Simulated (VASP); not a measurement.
# MgReP3 in VASP: further runs, part 2 of 2

VASP 6.6.1. Earlier steps stand in the parts before.

**3. Single point, PBE (16.77 Å³/atom)**

This run uses another cell than the first one, of 16.77 Å³/atom.

INCAR

```
SYSTEM = MgReP3
  PREC = Accurate
  ENCUT = 600
  EDIFF = 1E-6
  ISMEAR = 0
  SIGMA = 0.1
  LREAL = .False.
  LASPH = .True.
  NELM = 120
  ALGO = Normal
  ISIF = 2
  LWAVE = .False.
  LCHARG = .False.
  GGA = PE
  NBANDS = 20
  GGA_COMPAT = .False.
```

KPOINTS

```
Automatic mesh
0
Gamma
  6 6 6
  0 0 0
```

POSCAR

```
MgReP3
1.0
    2.6087901611      1.5061857018      3.5563558755
   -2.6087901611      1.5061857018      3.5563558755
    0.0000000000     -3.0123714036      3.5563558755
Mg Re P
1 1 3
Direct
    0.1055341214      0.1055341214      0.1055341214
    0.4414825911      0.4414825911      0.4414825911
    0.5035522298      0.9167853879      0.5035522298
    0.9167853879      0.5035522298      0.5035522298
    0.5035522298      0.5035522298      0.9167853879
```

Potentials or basis: VASP PAW PBE potentials, release 64 (Mg, Re, P).

The run is started by

```sh
> cat potpaw_PBE.64/Mg/POTCAR potpaw_PBE.64/Re/POTCAR potpaw_PBE.64/P/POTCAR > POTCAR
> mpirun -np 1 vasp_std > vasp.out
```

Wall time 64 s (1 thread of Intel Xeon (Emerald Rapids), shared host); peak memory 0.28 GiB.

Results (log left out):

* Free energy: -30.2787 eV
* Pressure: 11.6 GPa
* Largest force: 0.141 eV/Å
* Band gap on the k mesh: zero (bands 12 and 13 overlap by 0.08 eV)

Forces in eV/Å, atoms in the order of the input:
```
Mg   0.000  0.000  0.003
Re   0.000  0.000  0.042
P    0.122 -0.070 -0.015
P   -0.122 -0.070 -0.015
P    0.000  0.141 -0.015
```

Stress tensor (GPa, compression positive):
```
11.32  0.00  0.00
 0.00 11.32  0.00
 0.00  0.00 12.12
```

Levels at points of the mesh, in eV from the Fermi level:
```csv
k point,band 10,band 11,band 12,band 13,band 14,band 15
"(0.00, 0.00, 0.00)",-2.18,-1.80,-1.80,0.65,0.65,0.73
"(0.50, 0.00, 0.00)",-3.44,-2.76,-1.33,0.19,0.93,1.13
"(0.50, 0.50, 0.00)",-2.66,-2.48,-0.62,0.33,1.50,1.92
"(0.50, 0.50, 0.50)",-2.18,0.02,0.06,0.06,2.61,2.61
```

Caveat: the cell stands under pressure; spin-orbit coupling is left out, which moves the levels of the heavy elements.

**4. Single point, PBE**

This run uses another cell than the first one, of 18.47 Å³/atom.

INCAR

```
SYSTEM = MgReP3
PREC = Accurate
ENCUT = 600
EDIFF = 1E-6
ISMEAR = 0
SIGMA = 0.1
LREAL = .FALSE.
LASPH = .TRUE.
NELM = 120
ALGO = Normal
ISIF = 2
LWAVE = .FALSE.
LCHARG = .FALSE.
GGA = PE
NBANDS = 20
GGA_COMPAT = .FALSE.
```

KPOINTS

```
regular mesh
0
G
  4 4 4
  0 0 0
```

POSCAR

```
MgReP3
1.0
    3.8159857339     -2.7599244292     -0.4263203835
    3.8159857339      2.7599244292     -0.4263203835
   -1.3226859486      0.0000000000      4.5328871281
Mg Re P
1 1 3
Direct
    0.1233390410      0.1233390410      0.8823702652
    0.4362473283      0.4362473283      0.5683656839
    0.9110386419      0.5130146473      0.4902613050
    0.5130146473      0.9110386419      0.4902613050
    0.5134593716      0.5134593716      0.0933274609
```

Potentials or basis: VASP PAW PBE potentials, release 64 (Mg, Re, P).

The run is started by

```sh
> cat potpaw_PBE.64/Mg/POTCAR potpaw_PBE.64/Re/POTCAR potpaw_PBE.64/P/POTCAR > POTCAR
> mpirun -np 1 vasp_std > vasp.out
```

OUTCAR:

```text
SYSTEM = MgReP3
   PREC = Accurate
   ENCUT = 600
   EDIFF = 1E-6
   ISMEAR = 0
   LREAL = .FALSE.
   LASPH = .TRUE.
   NELM = 120
   ISIF = 2
   GGA = PE

 ion  position               nearest neighbor table
   1  0.123  0.123  0.882-   3 2.76   4 2.76   5 2.77   4 3.16   3 3.16   5 3.16   5 3.16   4 3.18
                             3 3.18   2 3.20   2 3.20   2 3.21   2 3.27
   2  0.436  0.436  0.568-   5 2.32   4 2.32   3 2.32   5 2.53   4 2.54   3 2.54   1 3.20   1 3.20
                             1 3.21   1 3.27
   3  0.911  0.513  0.490-   4 2.20   5 2.20   2 2.32   2 2.54   1 2.76   1 3.16   1 3.18
   4  0.513  0.911  0.490-   3 2.20   5 2.20   2 2.32   2 2.54   1 2.76   1 3.16   1 3.18
[... 758 lines left out ...]
  -------------------------------------------------------------------------------------
  Total        0.2372550     -0.0516147      0.1443217      0.0000000      0.0000000     -0.2365917
  in kB        4.1153882     -0.8953010      2.5033818      0.0000000      0.0000000     -4.1038823
  external PRESSURE =       1.9078230 kB  Pullay stress =       0.0000000 kB

 VOLUME and BASIS-vectors are now :
 -----------------------------------------------------------------------------
  energy-cutoff  :      600.00
  volume of cell :       92.37
      direct lattice vectors                 reciprocal lattice vectors
     3.815985734 -2.759924429 -0.426320384     0.135443124 -0.181164381  0.039521989
     3.815985734  2.759924429 -0.426320384     0.135443124  0.181164381  0.039521989
    -1.322685949  0.000000000  4.532887128     0.025476992  0.000000000  0.228044077

 POSITION                                       TOTAL-FORCE (eV/Angst)
 -----------------------------------------------------------------------------------
     -0.22578      0.00000      3.89452         0.003102      0.000000      0.004099
      2.57766      0.00000      2.20438         0.023579      0.000000     -0.018310
      4.78571     -1.09852      1.61520        -0.035088      0.092391     -0.040325
      4.78571      1.09852      1.61520        -0.035088     -0.092391     -0.040325
      3.79526      0.00000     -0.01475         0.043495      0.000000      0.094862
 -----------------------------------------------------------------------------------
    total drift:                                0.000041      0.000000     -0.000058

  FREE ENERGIE OF THE ION-ELECTRON SYSTEM (eV)
  ---------------------------------------------------
  free  energy   TOTEN  =       -30.5489295320 eV

  energy  without entropy=      -30.5432467608  energy(sigma->0) =      -30.54608815
```

Run time: 88 s. Hardware: 1 thread of Intel Xeon 8481C, shared host; peak memory 0.27 GiB.

What came out:

| Property | Result |
| --- | --- |
| Free energy | -30.5489 eV |
| Pressure | 0.2 GPa |
| Largest force | 0.107 eV/Å |
| Band gap on the k mesh | zero (bands 12 and 13 overlap by 0.02 eV) |

Forces on the atoms (eV/Å):
```
Mg   0.003  0.000  0.004
Re   0.024  0.000 -0.018
P   -0.035  0.092 -0.040
P   -0.035 -0.092 -0.040
P    0.043  0.000  0.095
```

Stress tensor (GPa, compression positive):
```
 0.41  0.00 -0.41
 0.00 -0.09  0.00
-0.41  0.00  0.25
```

Levels at points of the mesh, in eV from the Fermi level:
| k point | band 8 | band 9 | band 10 | band 11 | band 12 | band 13 | band 14 | band 15 | band 16 | band 17 |
| --- | --- | --- | --- | --- | --- | --- | --- | --- | --- | --- |
| (0.00, 0.00, 0.00) | -3.28 | -3.26 | -1.53 | -1.48 | -1.10 | 0.62 | 0.86 | 0.87 | 2.62 | 2.72 |
| (0.50, 0.00, 0.00) | -4.23 | -3.44 | -3.09 | -2.33 | -0.55 | 0.29 | 1.08 | 1.41 | 2.26 | 2.63 |
| (0.50, 0.50, 0.00) | -4.71 | -3.39 | -2.47 | -1.98 | -0.61 | 0.90 | 1.70 | 1.77 | 2.42 | 3.07 |
| (0.00, 0.00, 0.50) | -4.23 | -3.42 | -3.10 | -2.30 | -0.58 | 0.30 | 1.09 | 1.39 | 2.27 | 2.64 |
| (0.50, 0.00, 0.50) | -4.70 | -3.41 | -2.47 | -1.98 | -0.61 | 0.89 | 1.70 | 1.76 | 2.36 | 3.10 |
| (0.50, 0.50, 0.50) | -4.59 | -4.59 | -2.05 | 0.06 | 0.06 | 0.14 | 2.04 | 2.07 | 3.22 | 4.20 |

Caveat: the k points lie up to 0.36 Å⁻¹ apart; spin-orbit coupling is left out, which moves the levels of the heavy elements.

**5. The runs side by side**

```csv
cell,k mesh,gap on the mesh (eV),pressure (GPa),largest force (eV/Å)
"a = 4.715 Å, angles 69.9°, 5 atoms, atomic positions A",6 × 6 × 6,0.03,3.3,0.12
"a = 4.661 Å, angles 68.1°, 5 atoms, atomic positions B",6 × 6 × 6,none,11.6,0.14
"a = 4.729, b = 4.729, c = 4.722 Å, angles 108.2, 108.2, 71.4°, 5 atoms, atomic positions C",4 × 4 × 4,none,0.2,0.11
```

Alike in all rows: task single point; level PBE; potentials or basis VASP PAW PBE potentials, release 64 (Mg, Re, P); no spin polarisation; cutoff (eV) 600; smearing gaussian 0.1 eV.

Caveats: some runs use coarse meshes; spin-orbit coupling is left out, which moves the levels of the heavy elements; the cell stands under pressure (at least some runs); the smearing spreads over this small gap (at least some runs).

Total energies depend on the potentials used, so only differences within one code and one set of settings carry meaning.
